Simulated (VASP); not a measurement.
# Al3Cl (Fm-3m) in VASP: further runs

The runs below take Al3Cl through relaxation of cell and atoms, with PBE.

Program: VASP 6.6.1. These are calculated values, not measurements. Logs are shortened: lines on timing, memory, paths and dates and some standing lists are left out, and cuts for length are marked.

### 1 The cell of the first run

It takes space group Fm-3m (No. 225, cubic). Conventional cell: a = 7.198 Å, b = 7.198 Å, c = 7.198 Å, α = 90.00°, β = 90.00°, γ = 90.00°. Al (site symmetry -43m) has 10 Al at 3.12 to 3.60 Å and 4 Cl at 3.12 Å within 4.1 Å. Within 4.1 Å of Al (site symmetry m-3m) lie 8 Al at 3.12 Å and 6 Cl at 3.60 Å. Within 4.1 Å of Cl (site symmetry m-3m) lie 14 Al at 3.12 to 3.60 Å.

The cell was generated, and may not be a known phase.

### 2 Relaxation of cell and atoms, PBE

Input file INCAR:

```
PREC = Accurate
ENCUT = 500
EDIFF = 1E-7
ISMEAR = 0
SIGMA = 0.2
LREAL = False
LASPH = True
NELM = 120
ALGO = Normal
ISIF = 3
LWAVE = False
LCHARG = False
GGA = PE
IBRION = 2
NSW = 36
EDIFFG = -0.08
GGA_COMPAT = False
NELMIN = 4
```

Input file KPOINTS:

```
Automatic mesh
0
Gamma
  5 5 5
```

Input file POSCAR:

```
Al3Cl
1.0
    0.0000000000      3.5988591200      3.5988591200
    3.5988591200      0.0000000000      3.5988591200
    3.5988591200      3.5988591200      0.0000000000
Al Cl
3 1
Direct
    0.2500000000      0.2500000000      0.2500000000
    0.7500000000      0.7500000000      0.7500000000
    0.0000000000      0.0000000000      0.0000000000
    0.5000000000      0.5000000000      0.5000000000
```

Potentials or basis: VASP PAW PBE potentials, release 64 (Al, Cl).

Started as:

```sh
cat potpaw_PBE.64/Al/POTCAR potpaw_PBE.64/Cl/POTCAR > POTCAR
mpirun -np 1 vasp_std > vasp.out
```

OUTCAR:

```text
PREC = Accurate
   ENCUT = 500
   EDIFF = 1E-7
   ISMEAR = 0
   LREAL = False
   LASPH = True
   NELM = 120
   ISIF = 3
   GGA = PE
   IBRION = 2
   NSW = 36
   EDIFFG = -0.08
   NELMIN = 4

 ion  position               nearest neighbor table
   1  0.250  0.250  0.250-   3 3.12   3 3.12   3 3.12   3 3.12
   2  0.750  0.750  0.750-   3 3.12   3 3.12   3 3.12   3 3.12
   3  0.000  0.000  0.000-   2 3.12   2 3.12   2 3.12   1 3.12   2 3.12   1 3.12   1 3.12   1 3.12

   4  0.500  0.500  0.500-

  LATTYP: Found a face centered cubic cell.
 ALAT       =     7.1977182400

  Lattice vectors:

 A1 = (   0.0000000000,   3.5988591200,   3.5988591200)
 A2 = (   3.5988591200,   0.0000000000,   3.5988591200)
 A3 = (   3.5988591200,   3.5988591200,   0.0000000000)

Analysis of symmetry for initial positions (statically):
=====================================================================
 Subroutine PRICEL returns:
 Original cell was already a primitive cell.

 Routine SETGRP: Setting up the symmetry group for a
 face centered cubic supercell.

 Subroutine GETGRP returns: Found 48 space group operations
 (whereof 48 operations were pure point group operations)
 out of a pool of 48 trial point group operations.

The static configuration has the point symmetry O_h .

Analysis of symmetry for dynamics (positions and initial velocities):
=====================================================================
 Subroutine PRICEL returns:
 Original cell was already a primitive cell.

 Routine SETGRP: Setting up the symmetry group for a
 face centered cubic supercell.

 Subroutine GETGRP returns: Found 48 space group operations
 (whereof 48 operations were pure point group operations)
 out of a pool of 48 trial point group operations.

The dynamic configuration has the point symmetry O_h .

 Subroutine INISYM returns: Found 48 space group operations
 (whereof 48 operations are pure point group operations),
 and found     1 'primitive' translations

----------------------------------------------------------------------------------------

                                     Primitive cell

  volume of cell :      93.2233

  direct lattice vectors                    reciprocal lattice vectors
     0.000000000  3.598859120  3.598859120    -0.138932918  0.138932918  0.138932918
     3.598859120  0.000000000  3.598859120     0.138932918 -0.138932918  0.138932918
     3.598859120  3.598859120  0.000000000     0.138932918  0.138932918 -0.138932918

  length of vectors
     5.089555377  5.089555377  5.089555377     0.240638873  0.240638873  0.240638873

  position of ions in fractional coordinates (direct lattice)
     0.250000000  0.250000000  0.250000000
     0.750000000  0.750000000  0.750000000
     0.000000000  0.000000000  0.000000000
     0.500000000  0.500000000  0.500000000

  ion indices of the primitive-cell ions
   primitive index   ion index
                 1           1
                 2           2
                 3           3
                 4           4

----------------------------------------------------------------------------------------

 KPOINTS: Automatic mesh

Automatic generation of k-mesh.
 Grid dimensions read from file:
 generate k-points for:    5    5    5

 Generating k-lattice:

  Cartesian coordinates                     Fractional coordinates (reciprocal lattice)
    -0.027786584  0.027786584  0.027786584     0.200000000  0.000000000  0.000000000
     0.027786584 -0.027786584  0.027786584     0.000000000  0.200000000  0.000000000
     0.027786584  0.027786584 -0.027786584     0.000000000  0.000000000  0.200000000

  Length of vectors
     0.048127775  0.048127775  0.048127775

  Shift w.r.t. Gamma in fractional coordinates (k-lattice)
     0.000000000  0.000000000  0.000000000

 Subroutine IBZKPT returns following result:
 ===========================================

 Found     10 irreducible k-points:

 Following reciprocal coordinates:
            Coordinates               Weight
  0.000000  0.000000  0.000000      1.000000
  0.200000  0.000000  0.000000      8.000000
  0.400000  0.000000  0.000000      8.000000
  0.200000  0.200000  0.000000      6.000000
  0.400000  0.200000  0.000000     24.000000
 -0.400000  0.200000  0.000000     24.000000
 -0.200000  0.200000  0.000000     12.000000
  0.400000  0.400000  0.000000      6.000000
 -0.400000  0.400000  0.000000     12.000000
 -0.400000  0.400000  0.200000     24.000000
   k-points           NKPTS =     10   k-points in BZ     NKDIM =     10   number of bands    NBANDS=     12
   number of dos      NEDOS =    301   number of ions     NIONS =      4
   total plane-waves  NPLWV =  64000
   dimension x,y,z NGX =    40 NGY =   40 NGZ =   40
   dimension x,y,z NGXF=    80 NGYF=   80 NGZF=   80
   ions per type =               3   1
   NGX,Y,Z   is equivalent  to a cutoff of  13.07, 13.07, 13.07 a.u.
   NGXF,Y,Z  is equivalent  to a cutoff of  26.13, 26.13, 26.13 a.u.
 SYSTEM =  unknown system
   PREC   = accura    normal or accurate (medium, high low for compatibility)
   ISTART =      0    job   : 0-new  1-cont  2-samecut
   ICHARG =      2    charge: 1-file 2-atom 10-const
   ISPIN  =      1    spin polarized calculation?
   LNONCOLLINEAR =      F non collinear calculations
   LSORBIT =      F    spin-orbit coupling
   LASPH  =      T    aspherical Exc in radial PAW
   ENCUT  =  500.0 eV  36.75 Ry    6.06 a.u.   9.28  9.28  9.28*2*pi/ulx,y,z
   NELM   =    120;   NELMIN=  4; NELMDL= -5     # of ELM steps
   EDIFF  = 0.1E-06   stopping-criterion for ELM
   LREAL  =      F    real-space projection
   EDIFFG = -.8E-01   stopping-criterion for IOM
   NSW    =     36    number of steps for IOM
   IBRION =      2    ionic relax: 0-MD 1-quasi-New 2-CG
   NFREE  =      1    steps in history (QN), initial steepest desc. (CG)
   ISIF   =      3    stress and relaxation
   ISYM   =      2    0-nonsym 1-usesym 2-fastsym
   POTIM  = 0.5000    time-step for ionic-motion
   TEBEG  =    0.0;   TEEND  =   0.0 temperature during run
   PSTRESS=    0.0 pullay stress
   NELECT =      16.0000    total number of electrons
   NUPDOWN=      -1.0000    fix difference up-down
   EMIN   =  10.00;   EMAX   =-10.00  energy-range for DOS
   EFERMI =   0.00;   METHOD = LEGACY
   ISMEAR =     0;   SIGMA  =   0.20  broadening in eV -4-tet -1-fermi 0-gaus
   EFERMI_NEDOS =   21; number of points for ismear=-14 and -15
   IALGO  =     38    algorithm
   IMIX   =      4    mixing-type and parameters
     AMIX     =   0.40;   BMIX     =  1.00
     AMIX_MAG =   1.60;   BMIX_MAG =  1.00
  volume/ion in A,a.u.               =      23.31       157.28
  Fermi-wavevector in a.u.,A,eV,Ry     =   0.909788  1.719249 11.261724  0.827713
  Thomas-Fermi vector in A             =   2.033873
   LORBIT       =      0    0 simple, 1 ext, 2 COOP (PROOUT), +10 PAW based schemes
   GGA     = PE    functional components
   LHFCALC =     F    Hartree Fock is set to
   AEXX    =    0.0000 exact exchange contribution
   IVDW    =     0    specifies the selected vdW correction
   LEPSILON=     F    determine dielectric tensor
   LRPA    =     F    only Hartree local field effects (RPA)
 conjugate gradient relaxation of ions
 non-spin polarized calculation
 Gauss-broadening in eV      SIGMA  =   0.20
  energy-cutoff  :      500.00
  volume of cell :       93.22
 maximum number of plane-waves:      2421
 NGX is ok and might be reduce to    40

--------------------------------------- Ionic step        1  -------------------------------------------

 number of electron      15.9999999 magnetization

 Free energy of the ion-electron system (eV)
  ---------------------------------------------------
  ext. energy  EPLUGINS =         0.00000000
  ---------------------------------------------------
  free energy    TOTEN  =       -11.97857017 eV

  energy without entropy =      -11.91119264  energy(sigma->0) =      -11.94488141

 E-fermi :   4.2918     XC(G=0):  -9.0203

 val. band max:        4.2624576363   @ k =   0.2000   0.0000   0.0000
 cond. band min:       4.3845060116   @ k =  -0.4000   0.4000   0.0000
 fundamental gap:      0.1220483753
 Fermi energy:         4.2917617382

 k-point     1 :       0.0000    0.0000    0.0000
  band No.  band energies     occupation
      1     -11.1626      2.00000
      2      -2.5522      2.00000
      3       0.3643      2.00000
      4       0.3643      2.00000
      5       0.3643      2.00000
      6       3.4303      2.00000
      7       4.4644      0.22205
      8       4.4644      0.22205
      9       4.4644      0.22205
     10       5.3634      0.00000
     11       5.3634      0.00000
     12       5.3634      0.00000

 k-point     2 :       0.2000    0.0000    0.0000
  band No.  band energies     occupation
      1     -11.1333      2.00000
      2      -2.5950      2.00000
      3       0.2941      2.00000
      4       0.2941      2.00000
      5       0.3603      2.00000
      6       2.4112      2.00000
      7       3.7371      1.99991
      8       4.2625      1.16416
      9       4.2625      1.16416
     10       5.5335      0.00000
     11       5.5335      0.00000
     12       6.2467      0.00000
[... 169 lines left out ...]
 VOLUME and BASIS-vectors are now :
 -----------------------------------------------------------------------------
  energy-cutoff  :      500.00
  volume of cell :       83.10
      direct lattice vectors                 reciprocal lattice vectors
    -0.000000000  3.463578561  3.463578561    -0.144359365  0.144359365  0.144359365
     3.463578561  0.000000000  3.463578561     0.144359365 -0.144359365  0.144359365
     3.463578561  3.463578561  0.000000000     0.144359365  0.144359365 -0.144359365

 POSITION                                       TOTAL-FORCE (eV/Angst)
 -----------------------------------------------------------------------------------
      1.73179      1.73179      1.73179        -0.000000     -0.000000     -0.000000
      5.19537      5.19537      5.19537         0.000000      0.000000      0.000000
      3.46358      3.46358      0.00000        -0.000000     -0.000000      0.000000
      3.46358      3.46358      3.46358        -0.000000     -0.000000      0.000000
 -----------------------------------------------------------------------------------
    total drift:                               -0.000000      0.000000      0.000000

  FREE ENERGIE OF THE ION-ELECTRON SYSTEM (eV)
  ---------------------------------------------------
  free  energy   TOTEN  =       -12.2347695817 eV

  energy  without entropy=      -12.1761777154  energy(sigma->0) =      -12.20547365

--------------------------------------- Ionic step        3  -------------------------------------------

 number of electron      15.9999998 magnetization

 Free energy of the ion-electron system (eV)
  ---------------------------------------------------
  ext. energy  EPLUGINS =         0.00000000
  ---------------------------------------------------
  free energy    TOTEN  =       -12.28099430 eV

  energy without entropy =      -12.22569637  energy(sigma->0) =      -12.25334534

 E-fermi :   5.7562     XC(G=0):  -9.6764

 val. band max:        5.7504714010   @ k =   0.0000   0.0000   0.0000
 cond. band min:       5.7627237079   @ k =   0.2000   0.0000   0.0000
 fundamental gap:      0.0122523069
 Fermi energy:         5.7561909465

 k-point     1 :       0.0000    0.0000    0.0000
  band No.  band energies     occupation
      1     -10.3123      2.00000
      2      -1.4307      2.00000
      3       1.2652      2.00000
      4       1.2652      2.00000
      5       1.2652      2.00000
      6       5.7240      1.18003
      7       5.7240      1.18003
      8       5.7240      1.18003
      9       5.7505      1.03226
     10       6.9813      0.00000
     11       6.9813      0.00000
     12       6.9813      0.00000

 k-point     2 :       0.2000    0.0000    0.0000
  band No.  band energies     occupation
      1     -10.2578      2.00000
      2      -1.6565      2.00000
      3       1.1743      2.00000
      4       1.1743      2.00000
      5       1.3940      2.00000
      6       4.0842      2.00000
      7       5.5866      1.76941
      8       5.5866      1.76941
      9       5.7627      0.96316
     10       6.9841      0.00000
     11       6.9841      0.00000
     12       8.4366      0.00000
[... 131 lines left out ...]
 VOLUME and BASIS-vectors are now :
 -----------------------------------------------------------------------------
  energy-cutoff  :      500.00
  volume of cell :       78.31
      direct lattice vectors                 reciprocal lattice vectors
    -0.000000000  3.395696928  3.395696928    -0.147245178  0.147245178  0.147245178
     3.395696928  0.000000000  3.395696928     0.147245178 -0.147245178  0.147245178
     3.395696928  3.395696928  0.000000000     0.147245178  0.147245178 -0.147245178

 POSITION                                       TOTAL-FORCE (eV/Angst)
 -----------------------------------------------------------------------------------
      1.69785      1.69785      1.69785        -0.000000     -0.000000     -0.000000
      5.09355      5.09355      5.09355         0.000000      0.000000      0.000000
      0.00000      0.00000      0.00000        -0.000000      0.000000     -0.000000
      3.39570      3.39570      3.39570        -0.000000      0.000000     -0.000000
 -----------------------------------------------------------------------------------
    total drift:                               -0.000000      0.000000      0.000000

  FREE ENERGIE OF THE ION-ELECTRON SYSTEM (eV)
  ---------------------------------------------------
  free  energy   TOTEN  =       -12.2809943037 eV

  energy  without entropy=      -12.2256963702  energy(sigma->0) =      -12.25334534

 reached required accuracy - stopping structural energy minimisation
```

Wall time 37 s (1 thread of Intel Xeon (Emerald Rapids), shared host); peak memory 0.23 GiB.

What came out:

```
Free energy                           : -12.2810 eV
Relaxed volume                        : 19.58 Å³/atom
Relaxed cell                          : a = 4.802 Å, b = 4.802 Å, c = 4.802 Å, α = 60.00°, β = 60.00°, γ = 60.00°
Space group after relaxing (to 0.1 Å) : Fm-3m (No. 225)
Energy gained by relaxing             : 75.6 meV/atom
Ionic steps                           : 3
Pressure after relaxing               : -0.6 GPa
Band gap on the k mesh                : zero (bands 8 and 9 overlap by 0.49 eV)
```

Step by step:
```csv
step,energy change (eV),largest force (eV/Å),pressure (GPa),volume (Å³)
1,0.0000,0.0000,-5.36,93.22
2,-0.2562,0.0000,-2.45,83.10
3,-0.3024,0.0000,-0.62,78.31
```

Final structure:
```
CELL_PARAMETERS angstrom
0.00000 3.39570 3.39570
3.39570 0.00000 3.39570
3.39570 3.39570 0.00000
ATOMIC_POSITIONS crystal
Al 0.25000 0.25000 0.25000
Al 0.75000 0.75000 0.75000
Al 0.00000 0.00000 0.00000
Cl 0.50000 0.50000 0.50000
```

Caveat: the volume moved by over 15 % at a fixed basis, so the end points are rough.

### 3 Relaxation of cell and atoms, PBE

This run uses another cell than the first one, of 20.16 Å³/atom.

Input file INCAR:

```
SYSTEM = Al3Cl
PREC     = Accurate       ! precision mode
ENCUT    = 500            ! plane-wave cutoff, eV
EDIFF    = 1E-7           ! SCF threshold, eV
ISMEAR   = 0              ! smearing method
SIGMA    = 0.2            ! smearing width, eV
LREAL    = .False.        ! projectors in reciprocal space
LASPH    = .True.         ! aspherical terms in the spheres
NELM     = 120            ! most SCF steps
ALGO     = Normal         ! electronic algorithm
ISIF     = 3              ! what is computed and relaxed
LWAVE    = .False.        ! write WAVECAR
LCHARG   = .False.        ! write CHGCAR
GGA      = PE             ! functional
IBRION   = 2              ! ionic algorithm
NSW      = 36             ! ionic steps
EDIFFG   = -0.08          ! ionic threshold
GGA_COMPAT= .False.      
NELMIN   = 4
```

Input file KPOINTS:

```
Automatic mesh
0
Gamma
  5 5 5
  0 0 0
```

Input file POSCAR:

```
Al3Cl
1.0
    0.0000000000      3.4289225500      3.4289225500
    3.4289225500      0.0000000000      3.4289225500
    3.4289225500      3.4289225500      0.0000000000
Al Cl
3 1
Direct
    0.2500000000      0.2500000000      0.2500000000
    0.7500000000      0.7500000000      0.7500000000
    0.5000000000      0.5000000000      0.5000000000
    0.0000000000      0.0000000000      0.0000000000
```

Potentials or basis: VASP PAW PBE potentials, release 64 (Al, Cl).

Started as:

```sh
cat potpaw_PBE.64/Al/POTCAR potpaw_PBE.64/Cl/POTCAR > POTCAR
mpirun -np 1 vasp_std > vasp.out
```

It took 21 s on 1 thread of Intel Xeon (Emerald Rapids), shared host; peak memory 0.2 GiB.

The run converged. Its results:

```
Free energy                           : -12.2824 eV
Relaxed volume                        : 19.21 Å³/atom
Relaxed cell                          : a = 4.772 Å, b = 4.772 Å, c = 4.772 Å, α = 60.00°, β = 60.00°, γ = 60.00°
Space group after relaxing (to 0.1 Å) : Fm-3m (No. 225)
Energy gained by relaxing             : 4.7 meV/atom
Ionic steps                           : 3
Pressure after relaxing               : 0.0 GPa
Band gap on the k mesh                : zero (bands 8 and 9 overlap by 0.45 eV)
```

Step by step:
| step | energy change (eV) | largest force (eV/Å) | pressure (GPa) | volume (Å³) |
| --- | --- | --- | --- | --- |
| 1 | 0.0000 | 0.0000 | -1.54 | 80.63 |
| 2 | -0.0155 | 0.0000 | -0.67 | 78.39 |
| 3 | -0.0189 | 0.0000 | -0.02 | 76.86 |

Final structure:
```
CELL_PARAMETERS angstrom
0.00000 3.37461 3.37461
3.37461 0.00000 3.37461
3.37461 3.37461 0.00000
ATOMIC_POSITIONS crystal
Al 0.25000 0.25000 0.25000
Al 0.75000 0.75000 0.75000
Al 0.50000 0.50000 0.50000
Cl 0.00000 0.00000 0.00000
```

Levels at points of the mesh, in eV from the Fermi level:
```
           k point  band 4  band 5  band 6  band 7  band 8  band 9  band 10  band 11  band 12
(0.00, 0.00, 0.00)   -4.56   -4.56   -0.07   -0.07   -0.07    0.08     1.23     1.23     1.23
```

The gap in the log of VASP goes by the Fermi energy; the results here count the filled bands.